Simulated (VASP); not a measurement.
Input of a VASP 6.6.1 run:

The input INCAR:

```
PREC = Accurate ; ENCUT = 520
EDIFF = 1E-8 ; ISMEAR = -1
SIGMA = 0.03 ; LREAL = False
LASPH = True ; NELM = 100
ALGO = Normal ; ISIF = 2
LWAVE = False ; LCHARG = False
GGA = PS ; LEFG = True
NBANDS = 21
```

Contents of KPOINTS:

```
Automatic mesh
0
Gamma
  14 14 8
```

The input POSCAR:

```
Ru
1.0
    2.7057993342      0.0000000000      0.0000000000
   -1.3528996671      2.3432909610      0.0000000000
    0.0000000000      0.0000000000      4.2819000000
Ru
2
Direct
    0.3333333333      0.6666666667      0.2500000000
    0.6666666667      0.3333333333      0.7500000000
```

Potentials or basis: VASP PAW PBE potentials, release 64 (Ru_pv).

Run with:

```sh
$ cat potpaw_PBE.64/Ru_pv/POTCAR > POTCAR
$ mpirun -np 1 vasp_std > vasp.out
```

Q: What does it give for the band gap on the k mesh?

A: Zero (bands 14 and 15 overlap by 3.15 eV).

Q: What does it give for the pressure?

A: -6.3 GPa.

Stress tensor (GPa, compression positive):
```
-5.66  0.00  0.00
 0.00 -5.66  0.00
 0.00  0.00 -7.71
```

Caveat: the cell stands under tension; without QUAD_EFG the Cq values of the log hold for a quadrupole moment of 1 mb, not for the nuclei; the PAW data sets were made with another functional, which shifts forces and pressure a little.

Timing: the VASP run behind this (2 atoms in its input) took 54 s of wall time on one MPI rank of Intel Xeon Platinum 8259CL (Skylake/Cascade Lake). The host was shared, so the time is rough.
